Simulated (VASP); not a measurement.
# CdTe (CdTe (110), 3 layers) in VASP: further runs

CdTe (CdTe (110), 3 layers) is run at these levels: PBE; tasks: single point.

Everything below comes from runs of VASP 6.6.1. Logs are shortened: lines on timing, memory, paths and dates and some standing lists are left out, and cuts for length are marked.

**1. The cell of the first run**

The cell holds a slab with vacuum, 6 atoms: a = 4.678 Å, b = 6.616 Å, c = 20.678 Å, α = 90.00°, β = 90.00°, γ = 90.00°.

**2. Single point, PBE**

The input, INCAR:

```
SYSTEM = CdTe
PREC     = Accurate       ! precision mode
ENCUT    = 520            ! plane-wave cutoff, eV
EDIFF    = 1E-6           ! SCF threshold, eV
ISMEAR   = -1             ! smearing method
SIGMA    = 0.02           ! smearing width, eV
LREAL    = .FALSE.        ! projectors in reciprocal space
LASPH    = .TRUE.         ! aspherical terms in the spheres
NELM     = 60             ! most SCF steps
ALGO     = Normal         ! electronic algorithm
ISIF     = 2              ! what is computed and relaxed
LWAVE    = .FALSE.        ! write WAVECAR
LCHARG   = .FALSE.        ! write CHGCAR
GGA      = PE             ! functional
NBANDS   = 36             ! bands
```

The input, KPOINTS:

```
Automatic mesh
0
G
  6 4 1
  0 0 0
```

The input, POSCAR:

```
CdTe
1.0
    4.6780529383      0.0000000000      0.0000000000
    0.0000000000      6.6157659109      0.0000000000
    0.0000000000      0.0000000000     20.6781000000
Cd Te
3 3
Direct
    0.2500000000      0.0847967788      0.4110102553
    0.7500000000      0.6696327061      0.4999966592
    0.2500000000      0.0848050016      0.5889874455
    0.7500000000      0.8759841736      0.3781483870
    0.2500000000      0.4087919991      0.5000028109
    0.7500000000      0.8759893408      0.6218544422
```

Potentials or basis: VASP PAW PBE potentials, release 64 (Cd, Te).

Run with:

```sh
$ cat potpaw_PBE.64/Cd/POTCAR potpaw_PBE.64/Te/POTCAR > POTCAR
$ mpirun -np 1 vasp_std > vasp.out
```

OUTCAR:

```text
SYSTEM = CdTe
   PREC = Accurate
   ENCUT = 520
   EDIFF = 1E-6
   ISMEAR = -1
   LREAL = .FALSE.
   LASPH = .TRUE.
   NELM = 60
   ISIF = 2
   GGA = PE

 ion  position               nearest neighbor table
   1  0.250  0.085  0.411-   4 2.80   4 2.80   5 2.83   3 3.68
   2  0.750  0.670  0.500-   4 2.87   6 2.87   5 2.91   5 2.91
   3  0.250  0.085  0.589-   6 2.80   6 2.80   5 2.82   1 3.68
   4  0.750  0.876  0.378-   1 2.80   1 2.80   2 2.87
   5  0.250  0.409  0.500-   3 2.82   1 2.83   2 2.91   2 2.91
   6  0.750  0.876  0.622-   3 2.80   3 2.80   2 2.87

  LATTYP: Found a simple orthorhombic cell.
 ALAT       =     4.6780529383
 B/A-ratio  =     1.4142135624
 C/A-ratio  =     4.4202364259

  Lattice vectors:

 A1 = (   4.6780529383,   0.0000000000,   0.0000000000)
 A2 = (   0.0000000000,   6.6157659109,   0.0000000000)
 A3 = (   0.0000000000,   0.0000000000,  20.6781000000)

Analysis of symmetry for initial positions (statically):
=====================================================================
 Subroutine PRICEL returns:
 Original cell was already a primitive cell.

 Routine SETGRP: Setting up the symmetry group for a
 simple orthorhombic supercell.

 Subroutine GETGRP returns: Found  2 space group operations
 (whereof  1 operations were pure point group operations)
 out of a pool of  8 trial point group operations.

The static configuration has the point symmetry C_1 .
 The point group associated with its full space group is C_1h.

Analysis of symmetry for dynamics (positions and initial velocities):
=====================================================================
 Subroutine PRICEL returns:
 Original cell was already a primitive cell.

 Routine SETGRP: Setting up the symmetry group for a
 simple orthorhombic supercell.

 Subroutine GETGRP returns: Found  2 space group operations
 (whereof  1 operations were pure point group operations)
 out of a pool of  8 trial point group operations.

The dynamic configuration has the point symmetry C_1 .
 The point group associated with its full space group is C_1h.

 Subroutine INISYM returns: Found  2 space group operations
 (whereof  1 operations are pure point group operations),
 and found     1 'primitive' translations

----------------------------------------------------------------------------------------

                                     Primitive cell

  volume of cell :     639.9645

  direct lattice vectors                    reciprocal lattice vectors
     4.678052938  0.000000000  0.000000000     0.213764148  0.000000000  0.000000000
     0.000000000  6.615765911  0.000000000     0.000000000  0.151154079  0.000000000
     0.000000000  0.000000000 20.678100000     0.000000000  0.000000000  0.048360343

  length of vectors
     4.678052938  6.615765911 20.678100000     0.213764148  0.151154079  0.048360343

  position of ions in fractional coordinates (direct lattice)
     0.250000000  0.084796779  0.411010255
     0.750000000  0.669632706  0.499996659
     0.250000000  0.084805002  0.588987446
     0.750000000  0.875984174  0.378148387
     0.250000000  0.408791999  0.500002811
     0.750000000  0.875989341  0.621854442

  ion indices of the primitive-cell ions
   primitive index   ion index
                 1           1
                 2           2
                 3           3
                 4           4
                 5           5
                 6           6

----------------------------------------------------------------------------------------

 KPOINTS: Automatic mesh

Automatic generation of k-mesh.
 Grid dimensions read from file:
 generate k-points for:    6    4    1

 Generating k-lattice:

  Cartesian coordinates                     Fractional coordinates (reciprocal lattice)
     0.035627358  0.000000000  0.000000000     0.166666667  0.000000000  0.000000000
     0.000000000  0.037788520  0.000000000     0.000000000  0.250000000  0.000000000
     0.000000000  0.000000000  0.048360343     0.000000000  0.000000000  1.000000000

  Length of vectors
     0.035627358  0.037788520  0.048360343

  Shift w.r.t. Gamma in fractional coordinates (k-lattice)
     0.000000000  0.000000000  0.000000000

 Subroutine IBZKPT returns following result:
 ===========================================

 Found     12 irreducible k-points:

 Following reciprocal coordinates:
            Coordinates               Weight
  0.000000  0.000000  0.000000      1.000000
  0.166667  0.000000  0.000000      2.000000
  0.333333  0.000000  0.000000      2.000000
  0.500000  0.000000  0.000000      1.000000
  0.000000  0.250000  0.000000      2.000000
  0.166667  0.250000  0.000000      4.000000
  0.333333  0.250000  0.000000      4.000000
  0.500000  0.250000  0.000000      2.000000
  0.000000  0.500000  0.000000      1.000000
  0.166667  0.500000  0.000000      2.000000
  0.333333  0.500000  0.000000      2.000000
  0.500000  0.500000  0.000000      1.000000
   k-points           NKPTS =     12   k-points in BZ     NKDIM =     12   number of bands    NBANDS=     36
   number of dos      NEDOS =    301   number of ions     NIONS =      6
   total plane-waves  NPLWV = 288000
   dimension x,y,z NGX =    36 NGY =   50 NGZ =  160
   dimension x,y,z NGXF=    72 NGYF=  100 NGZF=  320
   ions per type =               3   3
   NGX,Y,Z   is equivalent  to a cutoff of  12.79, 12.56, 12.86 a.u.
   NGXF,Y,Z  is equivalent  to a cutoff of  25.59, 25.13, 25.73 a.u.
 SYSTEM =  CdTe
   PREC   = accura    normal or accurate (medium, high low for compatibility)
   ISTART =      0    job   : 0-new  1-cont  2-samecut
   ICHARG =      2    charge: 1-file 2-atom 10-const
   ISPIN  =      1    spin polarized calculation?
   LNONCOLLINEAR =      F non collinear calculations
   LSORBIT =      F    spin-orbit coupling
   LASPH  =      T    aspherical Exc in radial PAW
   ENCUT  =  520.0 eV  38.22 Ry    6.18 a.u.   8.70 12.30 38.45*2*pi/ulx,y,z
   NELM   =     60;   NELMIN=  2; NELMDL= -5     # of ELM steps
   EDIFF  = 0.1E-05   stopping-criterion for ELM
   LREAL  =      F    real-space projection
   EDIFFG = 0.1E-04   stopping-criterion for IOM
   NSW    =      0    number of steps for IOM
   IBRION =     -1    ionic relax: 0-MD 1-quasi-New 2-CG
   NFREE  =      0    steps in history (QN), initial steepest desc. (CG)
   ISIF   =      2    stress and relaxation
   ISYM   =      2    0-nonsym 1-usesym 2-fastsym
   POTIM  = 0.5000    time-step for ionic-motion
   TEBEG  =    0.0;   TEEND  =   0.0 temperature during run
   PSTRESS=    0.0 pullay stress
   NELECT =      54.0000    total number of electrons
   NUPDOWN=      -1.0000    fix difference up-down
   EMIN   =  10.00;   EMAX   =-10.00  energy-range for DOS
   EFERMI =   0.00;   METHOD = LEGACY
   ISMEAR =    -1;   SIGMA  =   0.02  broadening in eV -4-tet -1-fermi 0-gaus
   EFERMI_NEDOS =   21; number of points for ismear=-14 and -15
   IALGO  =     38    algorithm
   IMIX   =      4    mixing-type and parameters
     AMIX     =   0.40;   BMIX     =  1.00
     AMIX_MAG =   1.60;   BMIX_MAG =  1.00
  volume/ion in A,a.u.               =     106.66       719.78
  Fermi-wavevector in a.u.,A,eV,Ry     =   0.718049  1.356916  7.015088  0.515594
  Thomas-Fermi vector in A             =   1.806887
   LORBIT       =      0    0 simple, 1 ext, 2 COOP (PROOUT), +10 PAW based schemes
   GGA     = PE    functional components
   LHFCALC =     F    Hartree Fock is set to
   AEXX    =    0.0000 exact exchange contribution
   IVDW    =     0    specifies the selected vdW correction
   LEPSILON=     F    determine dielectric tensor
   LRPA    =     F    only Hartree local field effects (RPA)
 non-spin polarized calculation
  energy-cutoff  :      520.00
  volume of cell :      639.96
 maximum number of plane-waves:     17314
 NGX is ok and might be reduce to    36
   NGX = 17   NGY = 25   NGZ = 77

 number of electron      54.0000003 magnetization

 Free energy of the ion-electron system (eV)
  ---------------------------------------------------
  ext. energy  EPLUGINS =         0.00000000
  ---------------------------------------------------
  free energy    TOTEN  =       -13.57917695 eV

  energy without entropy =      -13.57917695  energy(sigma->0) =      -13.57917695

 E-fermi :  -2.4928     XC(G=0):  -3.4070

 val. band max:       -2.9048622674   @ k =   0.0000   0.0000   0.0000
 cond. band min:      -1.4395522381   @ k =   0.0000   0.0000   0.0000
 fundamental gap:      1.4653100293
 Fermi energy:        -2.4928312222

 k-point     1 :       0.0000    0.0000    0.0000
  band No.  band energies     occupation
      1     -13.5494      2.00000
      2     -13.1004      2.00000
      3     -13.0777      2.00000
      4     -11.0000      2.00000
      5     -10.9752      2.00000
      6     -10.9631      2.00000
[... 28 lines left out ...]
     35       2.3090      0.00000
     36       2.3923      0.00000

 k-point     2 :       0.1667    0.0000    0.0000
  band No.  band energies     occupation
      1     -13.5038      2.00000
      2     -13.0691      2.00000
      3     -13.0662      2.00000
      4     -10.9936      2.00000
      5     -10.9653      2.00000
      6     -10.9574      2.00000
[... 28 lines left out ...]
     35       2.1099      0.00000
     36       2.6535      0.00000

 k-point     3 :       0.3333    0.0000    0.0000
  band No.  band energies     occupation
      1     -13.4094      2.00000
      2     -13.0459      2.00000
      3     -13.0076      2.00000
      4     -10.9825      2.00000
      5     -10.9461      2.00000
      6     -10.9385      2.00000
[... 28 lines left out ...]
     35       2.5426      0.00000
     36       3.0255      0.00000

 k-point     4 :       0.5000    0.0000    0.0000
  band No.  band energies     occupation
      1     -13.3602      2.00000
      2     -13.0376      2.00000
      3     -12.9775      2.00000
      4     -10.9782      2.00000
      5     -10.9411      2.00000
      6     -10.9204      2.00000
[... 28 lines left out ...]
     35       2.8297      0.00000
     36       2.8862      0.00000

 k-point     5 :       0.0000    0.2500    0.0000
  band No.  band energies     occupation
      1     -13.5088      2.00000
      2     -13.1158      2.00000
      3     -13.0989      2.00000
      4     -10.9909      2.00000
      5     -10.9648      2.00000
      6     -10.9602      2.00000
[... 28 lines left out ...]
     35       2.3350      0.00000
     36       2.3572      0.00000

 k-point     6 :       0.1667    0.2500    0.0000
  band No.  band energies     occupation
      1     -13.4713      2.00000
      2     -13.0959      2.00000
      3     -13.0679      2.00000
      4     -10.9922      2.00000
      5     -10.9552      2.00000
      6     -10.9550      2.00000
[... 28 lines left out ...]
     35       2.2368      0.00000
     36       2.4073      0.00000

 k-point     7 :       0.3333    0.2500    0.0000
  band No.  band energies     occupation
      1     -13.3959      2.00000
      2     -13.0568      2.00000
      3     -13.0070      2.00000
      4     -10.9832      2.00000
      5     -10.9483      2.00000
      6     -10.9421      2.00000
[... 28 lines left out ...]
     35       2.7524      0.00000
     36       2.8927      0.00000

 k-point     8 :       0.5000    0.2500    0.0000
  band No.  band energies     occupation
      1     -13.3581      2.00000
      2     -13.0377      2.00000
      3     -12.9773      2.00000
      4     -10.9782      2.00000
      5     -10.9428      2.00000
      6     -10.9381      2.00000
[... 28 lines left out ...]
     35       3.3013      0.00000
     36       3.3251      0.00000

 k-point     9 :       0.0000    0.5000    0.0000
  band No.  band energies     occupation
      1     -13.4576      2.00000
      2     -13.1645      2.00000
      3     -13.0973      2.00000
      4     -10.9799      2.00000
      5     -10.9665      2.00000
      6     -10.9417      2.00000
[... 28 lines left out ...]
     35       2.3741      0.00000
     36       2.5370      0.00000

 k-point    10 :       0.1667    0.5000    0.0000
  band No.  band energies     occupation
      1     -13.4321      2.00000
      2     -13.1322      2.00000
      3     -13.0666      2.00000
      4     -10.9883      2.00000
      5     -10.9533      2.00000
      6     -10.9441      2.00000
[... 28 lines left out ...]
     35       2.3251      0.00000
     36       2.7153      0.00000

 k-point    11 :       0.3333    0.5000    0.0000
  band No.  band energies     occupation
      1     -13.3813      2.00000
      2     -13.0688      2.00000
      3     -13.0064      2.00000
      4     -10.9839      2.00000
      5     -10.9567      2.00000
      6     -10.9380      2.00000
[... 28 lines left out ...]
     35       2.9025      0.00000
     36       2.9114      0.00000

 k-point    12 :       0.5000    0.5000    0.0000
  band No.  band energies     occupation
      1     -13.3560      2.00000
      2     -13.0379      2.00000
      3     -12.9770      2.00000
      4     -10.9784      2.00000
      5     -10.9616      2.00000
      6     -10.9353      2.00000
[... 28 lines left out ...]
     35       2.7307      0.00000
     36       3.3563      0.00000

------------------------ aborting loop because EDIFF is reached ----------------------------------------

  FORCE on cell =-STRESS in cart. coord.  units (eV):
  Direction    XX          YY          ZZ          XY          YZ          ZX
  --------------------------------------------------------------------------------------
  -------------------------------------------------------------------------------------
  Total       -0.8767674     -0.3633962      0.1093677      0.0000000     -0.0013969      0.0000000
  in kB       -2.1950231     -0.9097773      0.2738066      0.0000000     -0.0034971      0.0000000
  external PRESSURE =      -0.9436646 kB  Pullay stress =       0.0000000 kB

 VOLUME and BASIS-vectors are now :
 -----------------------------------------------------------------------------
  energy-cutoff  :      520.00
  volume of cell :      639.96
      direct lattice vectors                 reciprocal lattice vectors
     4.678052938  0.000000000  0.000000000     0.213764148  0.000000000  0.000000000
     0.000000000  6.615765911  0.000000000     0.000000000  0.151154079  0.000000000
     0.000000000  0.000000000 20.678100000     0.000000000  0.000000000  0.048360343

 POSITION                                       TOTAL-FORCE (eV/Angst)
 -----------------------------------------------------------------------------------
      1.16951      0.56100      8.49891         0.000000      0.013990      0.000245
      3.50854      4.43013     10.33898         0.000000      0.003079      0.000620
      1.16951      0.56105     12.17914         0.000000      0.013366      0.000345
      3.50854      5.79531      7.81939         0.000000     -0.018964     -0.024205
      1.16951      2.70447     10.33911         0.000000      0.007590     -0.000448
      3.50854      5.79534     12.85877         0.000000     -0.019061      0.023442
 -----------------------------------------------------------------------------------
    total drift:                                0.000000      0.000887      0.000004

  FREE ENERGIE OF THE ION-ELECTRON SYSTEM (eV)
  ---------------------------------------------------
  free  energy   TOTEN  =       -13.5791769507 eV

  energy  without entropy=      -13.5791769507  energy(sigma->0) =      -13.57917695
```

Run time: 6.8 min. Hardware: 1 thread of Intel Xeon 6975P-C, shared host; peak memory 0.72 GiB.

Results:

```
Free energy            : -13.5792 eV
Largest force          : 0.031 eV/Å
Band gap on the k mesh : 1.47 eV, direct
```

Forces in eV/Å, atoms in the order of the input:
```
Cd   0.000  0.014  0.000
Cd   0.000  0.003  0.001
Cd   0.000  0.013  0.000
Te   0.000 -0.019 -0.024
Te   0.000  0.008  0.000
Te   0.000 -0.019  0.023
```

Caveat: spin-orbit coupling is left out, which moves the levels of the heavy elements.

(Continued in part 2 of 2.)
